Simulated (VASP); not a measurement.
Wanted: the native input for a VASP 6.6.1 run.

| Property | Result |
| --- | --- |
| Task | relaxation of cell and atoms |
| Functional | PBE |
| Potentials or basis | VASP PAW PBE potentials, release 64 (Mg, S, Zn) |
| Cutoff | 600 eV |
| k mesh | 2 × 2 × 1, shifted |
| Occupations | gaussian, width 0.1 eV |
| Spin | no spin polarisation |
| Dipole correction | no |
| Further INCAR settings | ALGO = Normal; EDIFF = 1e-07; ISYM = 0; IBRION = 2; EDIFFG = -0.04; NSW = 70; ISIF = 3 |

The structure of Mg3Zn7S10 lies in POSCAR:

```
Mg3Zn7S10
1.0
    0.0000000000      0.0000000000      6.1559854200
    0.0000000000      6.5817774600      0.0000000000
   -9.4999775000     -3.2908887300      0.0000000000
Mg S Zn
3 10 7
Direct
    0.9952689099      0.9364782355      0.1994045183
    0.5008964279      0.4630150339      0.6015764473
    0.4993637105      0.0686516427      0.8005467471
    0.3734486603      0.7373924370      0.8030519054
    0.3828789281      0.5289682725      0.3991426712
    0.3820561869      0.1332535079      0.5977955361
    0.3754748123      0.3353697232      0.9995248676
    0.3696668817      0.9349329020      0.2000565643
    0.8741245768      0.4698063779      0.5997599181
    0.8761531044      0.2678777000      0.2028399134
    0.8800978853      0.8632553919      0.3956491803
    0.8764346501      0.0646605620      0.8030972946
    0.8766945712      0.6689854939      0.0034284677
    0.9978748471      0.7279734754      0.8014417122
    0.0007959031      0.5288828436      0.3959152823
    0.0000832683      0.1317052764      0.6009842543
    0.0027831475      0.3321618712      0.9974148454
    0.5030369071      0.2612023210      0.2011573391
    0.5021486078      0.8630869745      0.3999587213
    0.5012171339      0.6704377528      0.9996744105
```

One way to write it, as run:

INCAR

```
SYSTEM = Mg3Zn7S10
  PREC = Accurate
  ENCUT = 600
  EDIFF = 1E-7
  ISMEAR = 0
  SIGMA = 0.1
  LREAL = .FALSE.
  LASPH = .TRUE.
  NELM = 120
  ALGO = Normal
  ISIF = 3
  LWAVE = .FALSE.
  LCHARG = .FALSE.
  GGA = PE
  IBRION = 2
  NSW = 70
  EDIFFG = -0.04
  ISYM = 0
  GGA_COMPAT = .FALSE.
  NELMIN = 4
```

KPOINTS

```
Automatic mesh
0
Gamma
  2 2 1
  0.5 0.5 0
```

Potentials or basis: VASP PAW PBE potentials, release 64 (Mg, S, Zn).

The run is started by

```sh
$ cat potpaw_PBE.64/Mg/POTCAR potpaw_PBE.64/S/POTCAR potpaw_PBE.64/Zn/POTCAR > POTCAR
$ mpirun -np 1 vasp_std > vasp.out
```

Results of the run:

```yaml
Relaxed_volume: 21.04 Å³/atom
Relaxed_cell: a = 6.377 Å, b = 6.739 Å, c = 10.325 Å, α = 108.47°, β = 89.99°, γ = 90.05°
Space_group_after_relaxing_to_0.1_Å: P1 (No. 1)
Energy_gained_by_relaxing: 59.9 meV/atom
Ionic_steps: 12
Pressure_after_relaxing: 0.0 GPa
Largest_force_after_relaxing: 0.024 eV/Å
Band_gap_on_the_k_mesh: 4.00 eV
```

Caveat: the k points lie up to 0.64 Å⁻¹ apart in the final cell; a shifted mesh leaves out Γ, where band edges can lie.

It took 21 min on 1 thread of Oxide Virtual Turin-like Processor (shared host), peak memory 0.54 GiB.
